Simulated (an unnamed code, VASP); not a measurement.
## CoCl: VASP beside the unnamed code

```xyz
2
Lattice="0.0000 2.7205 2.7205 2.7205 0.0000 2.7205 2.7205 2.7205 0.0000" Properties=species:S:1:pos:R:3 pbc="T T T"
Co    0.0000    0.0000    0.0000
Cl    2.7205    2.7205    2.7205
```

Alike in both runs: task single point; functional PBE; k mesh 8 × 8 × 8; no spin polarisation.

```csv
,VASP,unnamed code
version,VASP 6.6.1,unnamed code
potentials or method,"VASP PAW PBE potentials, release 64 (Co, Cl)",PAW plane waves
plane-wave cutoff (eV),600,420
occupations,"methfessel-paxton of order 1, width 0.0193 eV","cold, width 0.0193 eV"
valence electrons in the cell,16,24
```

VASP gave:

```
pressure (GPa) : -12.8
```

Question: What did the unnamed code give for the same quantities?

Answer: Pressure (GPa): -12.9.

VASP's potentials hold 16 valence electrons a cell and the unnamed code's 24, so a difference there can come from the potentials and not from the codes.
